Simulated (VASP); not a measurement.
Input of a VASP 6.6.1 run:

INCAR

```
SYSTEM = CsI
  PREC = Accurate
  ENCUT = 500
  EDIFF = 1E-6
  ISMEAR = 0
  SIGMA = 0.05
  LREAL = .False.
  LASPH = .True.
  NELM = 120
  ALGO = Normal
  ISIF = 2
  LWAVE = .False.
  LCHARG = .False.
  GGA = PE
  NBANDS = 15
  GGA_COMPAT = .False.
```

KPOINTS

```
regular mesh
0
Gamma
  6 6 6
  0 0 0
```

File POSCAR:

```
CsI
1.0
    4.5667000000      0.0000000000      0.0000000000
    0.0000000000      4.5667000000      0.0000000000
    0.0000000000      0.0000000000      4.1100300000
Cs I
1 1
Direct
    0.0000000000      0.0000000000      0.0000000000
    0.5000000000      0.5000000000      0.5000000000
```

Potentials or basis: VASP PAW PBE potentials, release 64 (Cs_sv, I).

Command:

```bash
$ cat potpaw_PBE.64/Cs_sv/POTCAR potpaw_PBE.64/I/POTCAR > POTCAR
$ mpirun -np 1 vasp_std > vasp.out
```

Task: What does it give for the pressure?

Result: 2.7 GPa.

Task: What does it give for the band gap on the k mesh?

Result: 3.41 eV (least direct gap 3.47 eV).

Stress tensor (GPa, compression positive):
```
1.89 0.00 0.00
0.00 1.89 0.00
0.00 0.00 4.21
```

Caveat: the cell differs from its parent crystal (strain -0.1000 x Voigt [0, 0, 1, 0, 0, 0]); spin-orbit coupling is left out, which moves the levels of the heavy elements. A k mesh can miss the band edges.

The PBE single point behind this (2 atoms in its input) took 30 s of wall time on one MPI rank of Intel Xeon Platinum 8375C (Ice Lake). The host was shared with other jobs.
